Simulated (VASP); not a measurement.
Wanted: the native input for a VASP 6.6.1 run.

```yaml
Task: single point
Functional: r2SCAN
Potentials_or_basis: VASP PAW PBE potentials, release 64 (Cs_sv, Cl)
Cutoff: 550 eV
k_mesh: 6 × 6 × 6
Occupations: fermi-dirac, width 0.1 eV
Spin: no spin polarisation
Dipole_correction: no
Further_INCAR_settings: ALGO = Normal; EDIFF = 1e-06; NBANDS = 15
```

CsCl:

```xyz
2
Lattice="0.0000 3.5568 3.5568 3.5568 0.0000 3.5568 3.5568 3.5568 0.0000" Properties=species:S:1:pos:R:3 pbc="T T T"
Cs    0.0000    0.0000    0.0000
Cl    3.5568    3.5568    3.5568
```

The input as run:

POSCAR

```
CsCl
1.0
    0.0000000000      3.5568240000      3.5568240000
    3.5568240000      0.0000000000      3.5568240000
    3.5568240000      3.5568240000      0.0000000000
Cs Cl
1 1
Direct
    0.0000000000      0.0000000000      0.0000000000
    0.5000000000      0.5000000000      0.5000000000
```

INCAR.step1

```
PREC = Accurate ; ENCUT = 550
ISMEAR = -1 ; SIGMA = 0.1
LREAL = F ; LASPH = T
NELM = 120 ; NBANDS = 15
GGA = PE ; ALGO = Normal
EDIFF = 1E-5 ; LWAVE = T
LCHARG = F ; GGA_COMPAT = F
```

INCAR.step2

```
PREC = Accurate ; ENCUT = 550
EDIFF = 1E-6 ; ISMEAR = -1
SIGMA = 0.1 ; LREAL = F
LASPH = T ; NELM = 120
ALGO = Normal ; ISIF = 2
LWAVE = F ; LCHARG = F
METAGGA = R2SCAN ; LMIXTAU = T
NBANDS = 15 ; ISTART = 1
GGA_COMPAT = F
```

KPOINTS

```
Automatic mesh
0
Gamma
  6 6 6
```

Potentials or basis: VASP PAW PBE potentials, release 64 (Cs_sv, Cl).

Launch:

```bash
$ cat potpaw_PBE.64/Cs_sv/POTCAR potpaw_PBE.64/Cl/POTCAR > POTCAR
$ cp INCAR.step1 INCAR
$ mpirun -np 1 vasp_std > vasp.out
$ cp INCAR.step2 INCAR
$ mpirun -np 1 vasp_std > vasp.out
```

It gave:

| Item | Value |
| --- | --- |
| Pressure | -0.6 GPa |
| Band gap on the k mesh | 5.35 eV (least direct gap 5.35 eV) |

Caveat: the PAW data sets were made with another functional, which shifts forces and pressure a little; spin-orbit coupling is left out, which moves the levels of the heavy elements.

It took 2.3 min on 1 thread of AMD EPYC 7R43 64-Core Processor (Zen 3), with other jobs on the host, peak memory 0.23 GiB.
